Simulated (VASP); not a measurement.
Li: single point with PBE

Li:

```
Li
1.0
     3.03439    0.00000    0.00000
    -1.51719    2.62786    0.00000
     0.00000    0.00000   10.21621
Li
4
Direct
  0.00000 0.00000 0.00000
  0.33333 0.66667 0.25000
  0.00000 0.00000 0.50000
  0.66667 0.33333 0.75000
```

This isn't the form of Li at room conditions, which is bcc.

| Property | Result |
| --- | --- |
| Program | VASP 6.6.1 |
| Task | single point |
| Functional | PBE |
| Potentials or basis | VASP PAW PBE potentials, release 64 (Li_sv) |
| Cutoff | 750 eV |
| k mesh | 2 × 3 × 2 |
| Occupations | gaussian, width 0.1 eV |
| Spin | no spin polarisation |
| Dipole correction | no |
| Further INCAR settings | ALGO = Normal; EDIFF = 1e-06; NBANDS = 14; ISYM = 0 |

```
Pressure               : -0.2 GPa
Largest force          : 0.055 eV/Å
Band gap on the k mesh : zero (bands 6 and 7 overlap by 3.04 eV)
```

Forces in eV/Å, atoms in the order of the input:
```
Li   0.000  0.000  0.000
Li   0.030 -0.045  0.000
Li   0.000  0.000  0.000
Li  -0.030  0.045  0.000
```

Stress tensor (GPa, compression positive):
```
-0.87 -2.31  0.00
-2.31  1.25  0.00
 0.00  0.00 -0.99
```

Levels at points of the mesh, in eV from the Fermi level:
| k point | band 4 | band 5 | band 6 | band 7 | band 8 | band 9 |
| --- | --- | --- | --- | --- | --- | --- |
| (0.00, 0.00, 0.00) | -46.48 | -3.52 | -2.45 | -2.45 | -0.13 | 2.71 |
| (0.50, 0.00, 0.00) | -46.48 | 0.06 | 0.60 | 0.77 | 1.35 | 3.41 |
| (0.00, 0.00, 0.50) | -46.49 | -3.25 | -3.25 | -1.17 | -1.17 | 4.39 |
| (0.50, 0.00, 0.50) | -46.48 | 0.24 | 0.24 | 1.14 | 1.14 | 3.72 |

Wall time 32 s on 1 thread of Intel Xeon 8259CL, with other jobs on the host, peak memory 0.23 GiB.

Caveat: the k points lie up to 1.05 Å⁻¹ apart, too coarse for converged energies and pressures of a metal.
